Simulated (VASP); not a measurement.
Input of a VASP 6.6.1 run:

File INCAR:

```
  PREC = Accurate
  ENCUT = 500
  EDIFF = 1E-6
  ISMEAR = 0
  SIGMA = 0.1
  LREAL = False
  LASPH = True
  NELM = 120
  ALGO = Normal
  ISIF = 2
  LWAVE = False
  LCHARG = False
  GGA = PE
  NBANDS = 14
  GGA_COMPAT = False
```

The input KPOINTS:

```
regular mesh
0
Gamma
  6 6 6
```

Contents of POSCAR:

```
HfB
1.0
    0.0000000000      2.3100005622      2.3100005622
    2.3100005622      0.0000000000      2.3100005622
    2.3100005622      2.3100005622      0.0000000000
Hf B
1 1
Direct
    0.5000000000      0.5000000000      0.5000000000
    0.0000000000      0.0000000000      0.0000000000
```

Potentials or basis: VASP PAW PBE potentials, release 64 (Hf_pv, B).

The run is started by

```bash
$ cat potpaw_PBE.64/Hf_pv/POTCAR potpaw_PBE.64/B/POTCAR > POTCAR
$ mpirun -np 1 vasp_std > vasp.out
```

Question: Estimate the pressure.

Answer: 30.7 GPa.

Question: What does it give for the band gap on the k mesh?

Answer: Zero (an odd number of electrons rules out a gap without spin polarisation).

Caveat: the k points lie up to 0.39 Å⁻¹ apart, too coarse for converged energies and pressures of a metal; spin-orbit coupling is left out, which moves the levels of the heavy elements; an odd number of electrons without spin polarisation forces a metal; a magnetic or distorted state may lie lower.

Run time: the PBE single point behind this (2 atoms in its input) took 5 s (wall time) on one MPI rank of Intel Xeon 8481C. The host was shared, so the time is rough.
